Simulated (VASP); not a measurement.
TePb: single point with PBE

Crystal: TePb.

```
Te Pb
1.0
     0.00000    3.32800    3.32800
     3.32800    0.00000    3.32800
     3.32800    3.32800    0.00000
Te Pb
1 1
Direct
  0.50000 0.50000 0.50000
  0.00000 0.00000 0.00000
```

* Program: VASP 6.6.1
* Task: single point
* Functional: PBE
* Potentials or basis: VASP PAW PBE potentials, release 64 (Te, Pb_d)
* Cutoff: 500 eV
* k mesh: 10 × 10 × 10
* Occupations: gaussian, width 0.05 eV
* Spin: no spin polarisation

| Item | Value |
| --- | --- |
| Pressure | -1.4 GPa |
| Band gap on the k mesh | 0.90 eV |

Levels at points of the mesh, in eV from the valence-band top:
| k point | band 8 | band 9 | band 10 | band 11 | band 12 | band 13 |
| --- | --- | --- | --- | --- | --- | --- |
| (0.00, 0.00, 0.00) | -1.02 | -1.02 | -1.02 | 3.98 | 3.98 | 3.98 |
| (0.50, 0.00, 0.00) | -0.61 | -0.61 | 0.00 | 0.90 | 1.48 | 1.48 |
| (0.50, 0.50, 0.00) | -3.82 | -2.30 | -2.30 | 3.67 | 5.16 | 5.16 |

It took 49 s on 1 thread of Intel Xeon 8481C, on a shared host, peak memory 0.23 GiB.

Caveat: spin-orbit coupling is left out, which moves the levels of the heavy elements. A k mesh can miss the band edges.
